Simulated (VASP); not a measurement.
# SnO in VASP: a series of runs

Runs on SnO. Level: PBE+D3(BJ). Tasks: single point.

All numbers are computed with VASP 6.6.1; they aren't measurements. Logs are shortened: lines on timing, memory, paths and dates and some standing lists are left out, and cuts for length are marked.

## (1) The cell of the first run

The cell holds a slab with vacuum, 8 atoms: a = 3.936 Å, b = 3.377 Å, c = 22.828 Å, α = 90.00°, β = 90.00°, γ = 90.00°.

## (2) Single point, PBE+D3(BJ) (layers slid over each other)

The input, INCAR:

```
SYSTEM = SnO
PREC = Accurate ; ENCUT = 520
EDIFF = 1E-6 ; ISMEAR = 0
SIGMA = 0.05 ; LREAL = .FALSE.
LASPH = .TRUE. ; NELM = 120
ALGO = Normal ; ISIF = 2
LWAVE = .FALSE. ; LCHARG = .TRUE.
LDIPOL = .TRUE. ; IDIPOL = 3
DIPOL = 0.5 0.5 0.401 ; GGA = PE
IVDW = 12 ; LELF = .TRUE.
LVHAR = .TRUE. ; LVACPOTAV = .TRUE.
NBANDS = 50 ; GGA_COMPAT = .FALSE.
NELMDL = -8
```

The input, KPOINTS:

```
regular mesh
0
G
  7 8 1
  0 0 0
```

The input, POSCAR:

```
SnO
1.0
    3.9358612983      0.0000000000      0.0000000000
    0.0000000000      3.3769312953      0.0000000000
    0.0000000000      0.0000000000     22.8281655400
Sn O
4 4
Direct
    0.1287870307      0.2500000000      0.3138264771
    0.6287870307      0.7500000000      0.1971249066
   -0.0378796360      0.0833333333      0.6057501868
    0.4621203640      0.5833333333      0.4890486163
    0.4312129693      0.7500000000      0.2846494643
   -0.0687870307      0.2500000000      0.2263019194
    0.2645463026      0.5833333333      0.5765731740
   -0.2354536974      0.0833333333      0.5182256291
```

Potentials or basis: VASP PAW PBE potentials, release 64 (Sn_d, O).

The run is started by

```console
$ cat potpaw_PBE.64/Sn_d/POTCAR potpaw_PBE.64/O/POTCAR > POTCAR
$ mpirun -np 1 vasp_std > vasp.out
```

OUTCAR:

```text
SYSTEM = SnO
   PREC = Accurate
   ENCUT = 520
   EDIFF = 1E-6
   ISMEAR = 0
   LREAL = .FALSE.
   LASPH = .TRUE.
   NELM = 120
   ISIF = 2
   GGA = PE
   IVDW = 12
   NELMDL = -8
 IVDW          = 12

 ion  position               nearest neighbor table
   1  0.129  0.250  0.314-   6 2.14   5 2.17   5 2.17   2 3.72   2 3.72   2 3.72   2 3.72
   2  0.629  0.750  0.197-   5 2.14   6 2.17   6 2.17   1 3.72   1 3.72   1 3.72   1 3.72
   3  0.962  0.083  0.606-   8 2.14   7 2.17   7 2.17   4 3.72   4 3.72   4 3.72   4 3.72
   4  0.462  0.583  0.489-   7 2.14   8 2.17   8 2.17   3 3.72   3 3.72   3 3.72   3 3.72
   5  0.431  0.750  0.285-   2 2.14   1 2.17   1 2.17
   6  0.931  0.250  0.226-   1 2.14   2 2.17   2 2.17
   7  0.265  0.583  0.577-   4 2.14   3 2.17   3 2.17
   8  0.765  0.083  0.518-   3 2.14   4 2.17   4 2.17

  LATTYP: Found a simple orthorhombic cell.
 ALAT       =     3.3769312953
 B/A-ratio  =     1.1655141767
 C/A-ratio  =     6.7600325691

  Lattice vectors:

 A1 = (   0.0000000000,  -3.3769312953,   0.0000000000)
 A2 = (   3.9358612983,   0.0000000000,   0.0000000000)
 A3 = (   0.0000000000,   0.0000000000,  22.8281655400)

Analysis of symmetry for initial positions (statically):
=====================================================================
 Subroutine PRICEL returns:
 Original cell was already a primitive cell.

 Routine SETGRP: Setting up the symmetry group for a
 simple orthorhombic supercell.

 Subroutine GETGRP returns: Found  1 space group operations
 (whereof  1 operations were pure point group operations)
 out of a pool of  8 trial point group operations.

The static configuration has the point symmetry C_1 .

Analysis of symmetry for dynamics (positions and initial velocities):
=====================================================================
 Subroutine PRICEL returns:
 Original cell was already a primitive cell.

 Routine SETGRP: Setting up the symmetry group for a
 simple orthorhombic supercell.

 Subroutine GETGRP returns: Found  1 space group operations
 (whereof  1 operations were pure point group operations)
 out of a pool of  8 trial point group operations.

The dynamic configuration has the point symmetry C_1 .

 Subroutine INISYM returns: Found  1 space group operations
 (whereof  1 operations are pure point group operations),
 and found     1 'primitive' translations

[... 113 lines left out ...]
   ISYM   =      2    0-nonsym 1-usesym 2-fastsym
   POTIM  = 0.5000    time-step for ionic-motion
   TEBEG  =    0.0;   TEEND  =   0.0 temperature during run
   PSTRESS=    0.0 pullay stress
   NELECT =      80.0000    total number of electrons
   NUPDOWN=      -1.0000    fix difference up-down
   EMIN   =  10.00;   EMAX   =-10.00  energy-range for DOS
   EFERMI =   0.00;   METHOD = LEGACY
   ISMEAR =     0;   SIGMA  =   0.05  broadening in eV -4-tet -1-fermi 0-gaus
   EFERMI_NEDOS =   21; number of points for ismear=-14 and -15
   IALGO  =     38    algorithm
   IMIX   =      4    mixing-type and parameters
     AMIX     =   0.40;   BMIX     =  1.00
     AMIX_MAG =   1.60;   BMIX_MAG =  1.00
  volume/ion in A,a.u.               =      37.93       255.94
  Fermi-wavevector in a.u.,A,eV,Ry     =   1.049769  1.983776 14.993829  1.102015
  Thomas-Fermi vector in A             =   2.184745
   LORBIT       =      0    0 simple, 1 ext, 2 COOP (PROOUT), +10 PAW based schemes
   GGA     = PE    functional components
   LHFCALC =     F    Hartree Fock is set to
   AEXX    =    0.0000 exact exchange contribution
   IVDW    =    12    specifies the selected vdW correction
   LEPSILON=     F    determine dielectric tensor
   LRPA    =     F    only Hartree local field effects (RPA)
 non-spin polarized calculation
 Gauss-broadening in eV      SIGMA  =   0.05
  energy-cutoff  :      520.00
  volume of cell :      303.41
 maximum number of plane-waves:      8223
 NGX is ok and might be reduce to    30
   NGX = 15   NGY = 13   NGZ = 85

 number of electron      80.0000013 magnetization

 dipolmoment           0.000000      0.000000     -0.005146 electrons x Angstroem

 Free energy of the ion-electron system (eV)
  ---------------------------------------------------
  ext. energy  EPLUGINS =         0.00000000
  ---------------------------------------------------
  free energy    TOTEN  =       -44.78325768 eV

  energy without entropy =      -44.78325768  energy(sigma->0) =      -44.78325768

 E-fermi :   0.1140     XC(G=0):  -5.5808

 val. band max:       -0.1759942564   @ k =   0.2857   0.3750   0.0000
 cond. band min:       2.1404037931   @ k =   0.4286   0.0000   0.0000
 fundamental gap:      2.3163980496
 Fermi energy:         0.1139817378

 k-point     1 :       0.0000    0.0000    0.0000
  band No.  band energies     occupation
      1     -20.8627      2.00000
      2     -20.7930      2.00000
      3     -20.5552      2.00000
      4     -20.4913      2.00000
      5     -20.4851      2.00000
      6     -20.4523      2.00000
[... 1261 lines left out ...]
     49       6.3231      0.00000
     50       6.5683      0.00000

 [... further k-points ...]

------------------------ aborting loop because EDIFF is reached ----------------------------------------

 Edisp (eV)   -1.33660

 E8    (eV) :    -0.5940

  FORCE on cell =-STRESS in cart. coord.  units (eV):
  Direction    XX          YY          ZZ          XY          YZ          ZX
  --------------------------------------------------------------------------------------
  -------------------------------------------------------------------------------------
  Total       0.01330     0.03964    -0.17937     0.02130     0.06936     0.10083
  in kB       0.07025     0.20931    -0.94718     0.11249     0.36625     0.53243
  external pressure =       -0.22 kB  Pullay stress =        0.00 kB

 VOLUME and BASIS-vectors are now :
 -----------------------------------------------------------------------------
  energy-cutoff  :      520.00
  volume of cell :      303.41
      direct lattice vectors                 reciprocal lattice vectors
     3.935861298  0.000000000  0.000000000     0.254073994  0.000000000  0.000000000
     0.000000000  3.376931295  0.000000000     0.000000000  0.296126842  0.000000000
     0.000000000  0.000000000 22.828165540     0.000000000  0.000000000  0.043805535

 POSITION                                       TOTAL-FORCE (eV/Angst)
 -----------------------------------------------------------------------------------
      0.50689      0.84423      7.16408        -0.042852     -0.011752      0.172129
      2.47482      2.53270      4.50000        -0.027046     -0.001737     -0.071016
      3.78677      0.28141     13.82817        -0.030467      0.001968      0.066663
      1.81884      1.96988     11.16408        -0.004001      0.010188     -0.165408
      1.69719      2.53270      6.49803         0.021875     -0.006056      0.025422
      3.66513      0.84423      5.16606         0.023161      0.003442     -0.021375
      1.04122      1.96988     13.16211         0.022976     -0.003390      0.007783
      3.00915      0.28141     11.83014         0.036354      0.007337     -0.014197
 -----------------------------------------------------------------------------------
    total drift:                               -0.001761      0.000029     -0.000347

  FREE ENERGIE OF THE ION-ELECTRON SYSTEM (eV)
  ---------------------------------------------------
  free  energy   TOTEN  =       -46.1198619481 eV

  energy  without entropy=      -46.1198619481  energy(sigma->0) =      -46.11986195

 vacuum level on the upper side and lower side of the slab         5.080         5.150
```

stdout:

```text
POSCAR found type information on POSCAR SnO
 POSCAR found :  2 types and       8 ions
 scaLAPACK will be used
 LDA part: xc-table for (Slater+PW92), standard interpolation
 POSCAR, INCAR and KPOINTS ok, starting setup
 FFT: planning ... GRIDC
 FFT: planning ... GRID_SOFT
 FFT: planning ... GRID
 WAVECAR not read
 entering main loop
 -----------------------------------------------------------------------------
|                                                                             |
|           W    W    AA    RRRRR   N    N  II  N    N   GGGG   !!!           |
|           W    W   A  A   R    R  NN   N  II  NN   N  G    G  !!!           |
|           W    W  A    A  R    R  N N  N  II  N N  N  G       !!!           |
|           W WW W  AAAAAA  RRRRR   N  N N  II  N  N N  G  GGG   !            |
|           WW  WW  A    A  R   R   N   NN  II  N   NN  G    G                |
|           W    W  A    A  R    R  N    N  II  N    N   GGGG   !!!           |
|                                                                             |
|     Did not find any points to average over, which means that no vacuum     |
|     field-free region was found. Please increase the size of  your cell     |
|     in the dimension of the dipole correction to obtain accurate            |
|     workfunction values.                                                    |
|                                                                             |
 -----------------------------------------------------------------------------
```

It took 26 min on 1 thread of Intel Xeon 8259CL, shared host; peak memory 0.58 GiB.

Results:

- Free energy: -46.1199 eV
- Largest force: 0.178 eV/Å
- Band gap on the k mesh: 2.32 eV (least direct gap 2.55 eV)
- Dispersion energy per atom: -0.167 eV

Forces on the atoms (eV/Å):
```
Sn  -0.043 -0.012  0.172
Sn  -0.027 -0.002 -0.071
Sn  -0.030  0.002  0.067
Sn  -0.004  0.010 -0.165
O    0.022 -0.006  0.025
O    0.023  0.003 -0.021
O    0.023 -0.003  0.008
O    0.036  0.007 -0.014
```

Levels at points of the mesh, in eV from the valence-band top:
| k point | band 38 | band 39 | band 40 | band 41 | band 42 | band 43 |
| --- | --- | --- | --- | --- | --- | --- |
| (0.00, 0.00, 0.00) | -1.41 | -0.56 | -0.08 | 3.30 | 3.52 | 3.58 |
| (0.00, 0.50, 0.00) | -0.42 | -0.35 | -0.19 | 2.36 | 2.50 | 2.59 |

Caveat: the cell differs from its parent crystal (layers slid over each other); spin-orbit coupling is left out, which moves the levels of the heavy elements.

## (3) Single point, PBE+D3(BJ) (layers slid over each other)

The input, INCAR:

```
SYSTEM = SnO
PREC = Accurate
ENCUT = 520
EDIFF = 1E-6
ISMEAR = 0
SIGMA = 0.05
LREAL = .False.
LASPH = .True.
NELM = 120
ALGO = Normal
ISIF = 2
LWAVE = .False.
LCHARG = .True.
LDIPOL = .True.
IDIPOL = 3
DIPOL = 0.5 0.5 0.401
GGA = PE
IVDW = 12
LELF = .True.
LVHAR = .True.
LVACPOTAV = .True.
NBANDS = 50
GGA_COMPAT = .False.
NELMDL = -8
```

The input, KPOINTS:

```
regular mesh
0
Gamma
  7 8 1
  0 0 0
```

The input, POSCAR:

```
SnO
1.0
    3.9358612983      0.0000000000      0.0000000000
    0.0000000000      3.3769312953      0.0000000000
    0.0000000000      0.0000000000     22.8281655400
Sn O
4 4
Direct
    0.1287870307      0.2500000000      0.3138264771
    0.6287870307      0.7500000000      0.1971249066
   -0.2045463026      0.0833333333      0.6057501868
    0.2954536974      0.5833333333      0.4890486163
    0.4312129693      0.7500000000      0.2846494643
   -0.0687870307      0.2500000000      0.2263019194
    0.0978796360      0.5833333333      0.5765731740
   -0.4021203640      0.0833333333      0.5182256291
```

Potentials or basis: VASP PAW PBE potentials, release 64 (Sn_d, O).

The run is started by

```console
$ cat potpaw_PBE.64/Sn_d/POTCAR potpaw_PBE.64/O/POTCAR > POTCAR
$ mpirun -np 1 vasp_std > vasp.out
```

Run time: 25 min. Hardware: 1 thread of Intel Xeon 8259CL, shared host; peak memory 0.57 GiB.

Results (log left out):

```
Free energy                : -46.1010 eV
Largest force              : 0.139 eV/Å
Band gap on the k mesh     : 2.16 eV (least direct gap 2.54 eV)
Dispersion energy per atom : -0.167 eV
```

Forces in eV/Å, atoms in the order of the input:
```
Sn  -0.053 -0.021  0.127
Sn  -0.025 -0.002 -0.073
Sn  -0.029  0.002  0.069
Sn  -0.012  0.019 -0.120
O    0.030 -0.013  0.034
O    0.022  0.004 -0.029
O    0.022 -0.004  0.015
O    0.046  0.014 -0.022
```

Levels at points of the mesh, in eV from the valence-band top:
```csv
k point,band 36,band 37,band 38,band 39,band 40,band 41,band 42,band 43,band 44,band 45
"(0.00, 0.00, 0.00)",-2.12,-1.55,-1.45,-0.62,-0.10,3.24,3.47,3.55,4.41,4.81
"(0.00, 0.50, 0.00)",-2.08,-0.75,-0.46,-0.39,-0.23,2.31,2.46,2.56,2.73,6.00
```

Caveat: the cell differs from its parent crystal (layers slid over each other); spin-orbit coupling is left out, which moves the levels of the heavy elements.
